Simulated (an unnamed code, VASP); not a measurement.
## Se: VASP beside the unnamed code

INCAR

```
SYSTEM = Se
  PREC = Accurate
  ENCUT = 520
  EDIFF = 1E-7
  ISMEAR = -1
  SIGMA = 0.03
  LREAL = .FALSE.
  LASPH = .TRUE.
  NELM = 60
  ALGO = Normal
  ISIF = 2
  LWAVE = .FALSE.
  LCHARG = .FALSE.
  NBANDS = 16
```

Contents of KPOINTS:

```
Automatic mesh
0
G
  8 8 6
  0 0 0
```

Contents of POSCAR:

```
Se
1.0
    4.3551696776      0.0000000000      0.0000000000
   -2.1775848388      3.7716875786      0.0000000000
    0.0000000000      0.0000000000      4.8504610000
Se
3
Direct
    0.2170000000      0.0000000000      0.1666666667
    0.0000000000      0.2170000000      0.8333333333
    0.7830000000      0.7830000000      0.5000000000
```

Input for the unnamed code:

```yaml
crystal:
  lattice:
    - [4.3551696776, 0.0, 0.0]
    - [-2.1775848388, 3.7716875786, 0.0]
    - [0.0, 0.0, 4.850461]
  atoms:
    - { symbol: Se, position: [0.217, 0.0, 0.1666666667] }
    - { symbol: Se, position: [0.0, 0.217, 0.8333333333] }
    - { symbol: Se, position: [0.783, 0.783, 0.5] }
kpoints:
  mp_grid: { grid: [8, 8, 6] }
  band_path:
    path:
      - [0.0, 0.0, 0.0]
      - [0.5, 0.0, 0.0]
      - [0.3333333333, 0.3333333333, 0.0]
      - [0.0, 0.0, 0.0]
      - [0.0, 0.0, 0.5]
      - [0.5, 0.0, 0.5]
      - [0.3333333333, 0.3333333333, 0.5]
      - [0.0, 0.0, 0.5]
      - [0.5, 0.0, 0.5]
    npoints: 5
scf:
  occupations: { method: fermi_dirac, width: 0.03 }
hamiltonian:
  xc: lda
  pseudopotentials: { kind: all_electron, lapw: { basis_error: 0.0005 } }
output:
  forces: true
  stress: true
  eigenvalues: true
```

Change from the starting cell: zz strain of -2 %.

Alike in both runs: task single point; functional LDA; k mesh 8 × 8 × 6; occupations fermi-dirac, width 0.03 eV; no spin polarisation.

```csv
,VASP,unnamed code
version,VASP 6.6.1,unnamed code
potentials or method,"VASP PAW LDA potentials, release 64 (Se), cutoff 520 eV","all-electron LAPW, scalar-relativistic"
```

```csv
,VASP,unnamed code,unnamed code less VASP
gap on the k mesh at the Fermi level (eV),1.16,1.19,+0.024
pressure (GPa),3.6,3.3,-0.30
"traceless stress, the component that is largest in VASP (GPa)",2.67,2.54,-0.125
rms of the force components (eV/Å),0.748,0.706,-0.0421
```

LDA's correlation is that of Perdew and Zunger in VASP and of Perdew and Wang (1992) in the unnamed code. Atom by atom the forces differ by 0.042 eV/Å (rms over components). The unnamed code ran all-electron here, and VASP with PAW potentials.

Time and hardware:

|  | VASP | unnamed code |
| --- | --- | --- |
| wall time | not given | 89 s |
| run on | 1 core | 1 thread |
| processor | Intel Xeon 8259CL | Intel Xeon Platinum 8488C (Sapphire Rapids) |
| launch command | `mpirun -np 1 vasp_std > vasp.out` | `dft run input.yaml --threads 1 --pin off --max-ram 6144MiB --backend cpu --events-out ev --progress --plain --runs-dir out` |

Each time is that of a single run on a host shared with other jobs, which can slow it. A run may also have computed things that aren't shown. The unnamed code was a development build.
